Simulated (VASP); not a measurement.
# InP (R3m) in VASP: further runs, part 2 of 2

VASP 6.6.1. Earlier steps stand in the parts before.

## (3) Single point, r2SCAN (epitaxial 111 strain -4.0%)

POSCAR reads:

```
InP
1.0
    0.1269803476      2.9626164771      2.9626164771
    2.9626164771      0.1269803476      2.9626164771
    2.9626164771      2.9626164771      0.1269803476
In P
1 1
Direct
    0.0038013597      0.0038013597      0.0038013597
    0.2461986403      0.2461986403      0.2461986403
```

INCAR.step1 reads:

```
PREC = Accurate
ENCUT = 520
ISMEAR = 0
SIGMA = 0.01
LREAL = F
LASPH = T
NELM = 60
NBANDS = 16
GGA = PE
ALGO = Normal
EDIFF = 1E-4
LWAVE = T
LCHARG = F
```

INCAR.step2 reads:

```
PREC = Accurate
ENCUT = 520
EDIFF = 1E-6
ISMEAR = 0
SIGMA = 0.01
LREAL = F
LASPH = T
NELM = 60
ALGO = Normal
ISIF = 2
LWAVE = F
LCHARG = F
METAGGA = R2SCAN
LMIXTAU = T
NBANDS = 16
ISTART = 1
```

KPOINTS reads:

```
regular mesh
0
Gamma
  8 8 8
```

Potentials or basis: VASP PAW PBE potentials, release 64 (In_d, P).

The run is started by

```sh
> cat potpaw_PBE.64/In_d/POTCAR potpaw_PBE.64/P/POTCAR > POTCAR
> cp INCAR.step1 INCAR
> mpirun -np 1 vasp_std > vasp.out
> cp INCAR.step2 INCAR
> mpirun -np 1 vasp_std > vasp.out
```

OUTCAR:

```text
PREC = Accurate
   ENCUT = 520
   EDIFF = 1E-6
   ISMEAR = 0
   LREAL = F
   LASPH = T
   NELM = 60
   ISIF = 2
   METAGGA = R2SCAN
   ISTART = 1

 ion  position               nearest neighbor table
   1  0.004  0.004  0.004-   2 2.50   2 2.50   2 2.50   2 2.54
   2  0.246  0.246  0.246-   1 2.50   1 2.50   1 2.50   1 2.54

  LATTYP: Found a trigonal (rhomboedric) cell.
 ALAT       =     4.1916961709
 COS(alpha) =     0.5423627044

  Lattice vectors:

[... 191 lines left out ...]
      5      -9.1402      2.00000
      6      -6.8419      2.00000
[... 433 lines left out ...]
      3      -9.2893      2.00000
      4      -9.1383      2.00000
      5      -9.1352      2.00000
      6      -5.7063      2.00000
[... 8 lines left out ...]
     15      15.2219      0.00000
     16      16.0714      0.00000

 [... further k-points ...]
[... 5 lines left out ...]
  --------------------------------------------------------------------------------------
  -------------------------------------------------------------------------------------
  Total        1.2691241      1.2691241      1.2691241     -0.6615479     -0.6615479     -0.6615479
  in kB       41.7829829     41.7829829     41.7829829    -21.7799392    -21.7799392    -21.7799392
  external PRESSURE =      41.7829829 kB  Pullay stress =       0.0000000 kB

 VOLUME and BASIS-vectors are now :
 -----------------------------------------------------------------------------
  energy-cutoff  :      520.00
  volume of cell :       48.66
      direct lattice vectors                 reciprocal lattice vectors
     0.126980348  2.962616477  2.962616477    -0.180026767  0.172627789  0.172627789
     2.962616477  0.126980348  2.962616477     0.172627789 -0.180026767  0.172627789
     2.962616477  2.962616477  0.126980348     0.172627789  0.172627789 -0.180026767

 POSITION                                       TOTAL-FORCE (eV/Angst)
 -----------------------------------------------------------------------------------
      0.02301      0.02301      0.02301        -0.002856     -0.002856     -0.002856
      1.49005      1.49005      1.49005         0.002856      0.002856      0.002856
 -----------------------------------------------------------------------------------
    total drift:                               -0.000234     -0.000234     -0.000235

  FREE ENERGIE OF THE ION-ELECTRON SYSTEM (eV)
  ---------------------------------------------------
  free  energy   TOTEN  =       -32.2185645150 eV

  energy  without entropy=      -32.2185645150  energy(sigma->0) =      -32.21856452
```

OUTCAR.step1:

```text
PREC = Accurate
   ENCUT = 520
   ISMEAR = 0
   LREAL = F
   LASPH = T
[... 677 lines left out ...]
 -----------------------------------------------------------------------------------
      0.02301      0.02301      0.02301         0.010481      0.010481      0.010481
      1.49005      1.49005      1.49005        -0.010481     -0.010481     -0.010481
 -----------------------------------------------------------------------------------
    total drift:                               -0.000500     -0.000500     -0.000500

  FREE ENERGIE OF THE ION-ELECTRON SYSTEM (eV)
  ---------------------------------------------------
  free  energy   TOTEN  =        -8.2940845419 eV

  energy  without entropy=       -8.2940845419  energy(sigma->0) =       -8.29408454
```

Run time: 2.9 min. Hardware: 1 thread of Intel Xeon 8259CL, shared host; peak memory 0.22 GiB.

What came out:

```
Free energy            : -32.2186 eV
Pressure               : 4.2 GPa
Largest force          : 0.005 eV/Å
Band gap on the k mesh : 1.02 eV
```

Forces on the atoms (eV/Å):
```
In  -0.003 -0.003 -0.003
P    0.003  0.003  0.003
```

Stress tensor (GPa, compression positive):
```
 4.18 -2.18 -2.18
-2.18  4.18 -2.18
-2.18 -2.18  4.18
```

Caveat: the cell differs from its parent crystal (epitaxial 111 strain -4.0%); the cell stands under pressure; the PAW data sets were made with another functional, which shifts forces and pressure a little; spin-orbit coupling is left out, which moves the levels of the heavy elements.

## (4) Single point, r2SCAN (epitaxial 111 strain +4.0%)

POSCAR reads:

```
InP
1.0
   -0.1220885064      2.9498506338      2.9498506338
    2.9498506338     -0.1220885064      2.9498506338
    2.9498506338      2.9498506338     -0.1220885064
In P
1 1
Direct
   -0.0031114706     -0.0031114706     -0.0031114706
    0.2531114706      0.2531114706      0.2531114706
```

INCAR.step1 reads:

```
  PREC = Accurate
  ENCUT = 520
  ISMEAR = 0
  SIGMA = 0.01
  LREAL = F
  LASPH = T
  NELM = 80
  NBANDS = 16
  GGA = PE
  ALGO = Normal
  EDIFF = 1E-4
  LWAVE = T
  LCHARG = F
```

INCAR.step2 reads:

```
  PREC = Accurate
  ENCUT = 520
  EDIFF = 1E-6
  ISMEAR = 0
  SIGMA = 0.01
  LREAL = F
  LASPH = T
  NELM = 80
  ALGO = Normal
  ISIF = 2
  LWAVE = F
  LCHARG = F
  METAGGA = R2SCAN
  LMIXTAU = T
  NBANDS = 16
  ISTART = 1
```

KPOINTS is that of step 3.

The run is started by

```sh
> cat potpaw_PBE.64/In_d/POTCAR potpaw_PBE.64/P/POTCAR > POTCAR
> cp INCAR.step1 INCAR
> mpirun -np 1 vasp_std > vasp.out
> cp INCAR.step2 INCAR
> mpirun -np 1 vasp_std > vasp.out
```

Run time: 2.9 min. Hardware: 1 thread of Intel Xeon 8259CL, shared host; peak memory 0.22 GiB.

Results (log left out):

```yaml
Free_energy: -32.2267 eV
Pressure: -3.5 GPa
Band_gap_on_the_k_mesh: 0.48 eV
```

Forces on the atoms (eV/Å):
```
In   0.002  0.002  0.002
P   -0.002 -0.002 -0.002
```

Stress tensor (GPa, compression positive):
```
-3.48  1.70  1.70
 1.70 -3.48  1.70
 1.70  1.70 -3.48
```

Levels at points of the mesh, in eV from the valence-band top:
| k point | band 6 | band 7 | band 8 | band 9 | band 10 | band 11 | band 12 | band 13 |
| --- | --- | --- | --- | --- | --- | --- | --- | --- |
| (0.00, 0.00, 0.00) | -11.63 | -0.27 | -0.27 | 0.00 | 0.48 | 4.07 | 4.07 | 4.79 |
| (0.50, 0.00, 0.00) | -10.15 | -5.67 | -1.08 | -0.88 | 1.63 | 5.00 | 5.17 | 7.15 |
| (0.50, 0.50, 0.00) | -9.49 | -5.69 | -2.50 | -2.10 | 1.78 | 2.54 | 8.80 | 9.53 |
| (0.50, 0.50, 0.50) | -9.88 | -5.50 | -1.28 | -1.28 | 0.98 | 4.69 | 4.69 | 7.07 |

Caveat: the cell differs from its parent crystal (epitaxial 111 strain +4.0%); the cell stands under tension; the PAW data sets were made with another functional, which shifts forces and pressure a little; spin-orbit coupling is left out, which moves the levels of the heavy elements.

## (5) Summary

| level | cell | smearing | gap on the mesh (eV) | pressure (GPa) |
| --- | --- | --- | --- | --- |
| PBE | a = 4.174 Å, angles 62.7°, 2 atoms, epitaxial 111 strain +4.0% | fermi-dirac 0.02 eV | 0.25 | -1.7 |
| r2SCAN | a = 4.192 Å, angles 57.2°, 2 atoms, epitaxial 111 strain -4.0% | gaussian 0.01 eV | 1.02 | 4.2 |
| r2SCAN | a = 4.174 Å, angles 62.7°, 2 atoms, epitaxial 111 strain +4.0% | gaussian 0.01 eV | 0.48 | -3.5 |

Alike in all rows: task single point; potentials or basis VASP PAW PBE potentials, release 64 (In_d, P); no spin polarisation; k mesh 8 × 8 × 8; cutoff (eV) 520.

Caveats: spin-orbit coupling is left out, which moves the levels of the heavy elements; the PAW data sets were made with another functional, which shifts forces and pressure a little (at least some runs); the cell stands under pressure (at least some runs); the cell stands under tension (at least some runs).

Absolute energies hang on the potentials; compare differences alone.
